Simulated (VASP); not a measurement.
Write the native input for VASP 6.6.1 that does the following.

```
Task                   : single point
Functional             : PBEsol
Potentials or basis    : VASP PAW PBE potentials, release 64 (O, N, Nb_sv)
Cutoff                 : 520 eV
k mesh                 : 2 × 3 × 3
Occupations            : fermi-dirac, width 0.1 eV
Spin                   : no spin polarisation
Dipole correction      : no
Further INCAR settings : ALGO = Normal; EDIFF = 1e-06; NBANDS = 110
```

The structure of Nb8N7O8 (a cell with a defect) lies in POSCAR:

```
Nb8N7O8
1.0
   10.0901720000      0.0000000000      0.0000000000
    0.0000000000      5.1090380000      0.0000000000
   -0.9362140000      0.0000000000      5.1876580000
O N Nb
8 7 8
Direct
    0.0321055119      0.3225454577      0.3544799985
    0.4726839600      0.8217967844      0.1488521410
    0.4726663780      0.6819387525      0.6471170613
    0.0306765491      0.1793455050      0.8535352562
    0.5328231124      0.3326910076      0.3533517437
    0.9730265652      0.8218719454      0.1517445830
    0.9588667700      0.6736272073      0.6435127373
    0.5279811546      0.1798583217      0.8540800107
    0.2238970657      0.7540861900      0.4765736292
    0.2772618662      0.2556451919      0.0263752931
    0.2785685285      0.2458809271      0.5279224267
    0.2226745486      0.7454906384      0.9748129117
    0.7678393088      1.2284226502      0.5231460902
    0.7782570116      0.2541572406      0.0258286109
    0.7257306581      0.7438482548      0.9678045469
    0.1491064713      0.0511346755      0.2228325383
    0.3544246449      0.5509690865      0.2803083781
    0.3515758244      0.9471552179      0.7817502619
    0.1485124656      0.4496975752      0.7202704959
    0.6483372324      0.0555186710      0.2049832506
    0.8592037767      0.5550755348      0.2725657705
    0.8572950008      0.9588863892      0.7839564597
    0.6404149235      0.4366144859      0.7224990545
```

One way to write it, as run:

INCAR

```
SYSTEM = Nb8N7O8
PREC     = Accurate       ! precision mode
ENCUT    = 520            ! plane-wave cutoff, eV
EDIFF    = 1E-6           ! SCF threshold, eV
ISMEAR   = -1             ! smearing method
SIGMA    = 0.1            ! smearing width, eV
LREAL    = .False.        ! projectors in reciprocal space
LASPH    = .True.         ! aspherical terms in the spheres
NELM     = 120            ! most SCF steps
ALGO     = Normal         ! electronic algorithm
ISIF     = 2              ! what is computed and relaxed
LWAVE    = .False.        ! write WAVECAR
LCHARG   = .False.        ! write CHGCAR
GGA      = PS             ! functional
NBANDS   = 110            ! bands
GGA_COMPAT= .False.
```

KPOINTS

```
Automatic mesh
0
Gamma
  2 3 3
  0 0 0
```

Potentials or basis: VASP PAW PBE potentials, release 64 (O, N, Nb_sv).

Run with:

```console
$ cat potpaw_PBE.64/O/POTCAR potpaw_PBE.64/N/POTCAR potpaw_PBE.64/Nb_sv/POTCAR > POTCAR
$ mpirun -np 1 vasp_std > vasp.out
```

Results of the run:

```
Pressure               : -12.9 GPa
Largest force          : 0.014 eV/Å
Band gap on the k mesh : zero (an odd number of electrons rules out a gap without spin polarisation)
```

Caveat: the k points lie up to 0.41 Å⁻¹ apart, too coarse for converged energies and pressures of a metal; the PAW data sets were made with another functional, which shifts forces and pressure a little; an odd number of electrons without spin polarisation forces a metal; a magnetic or distorted state may lie lower.

Wall time 14 min on 1 thread of Oxide Virtual Turin-like Processor, with other jobs on the host, peak memory 0.41 GiB.
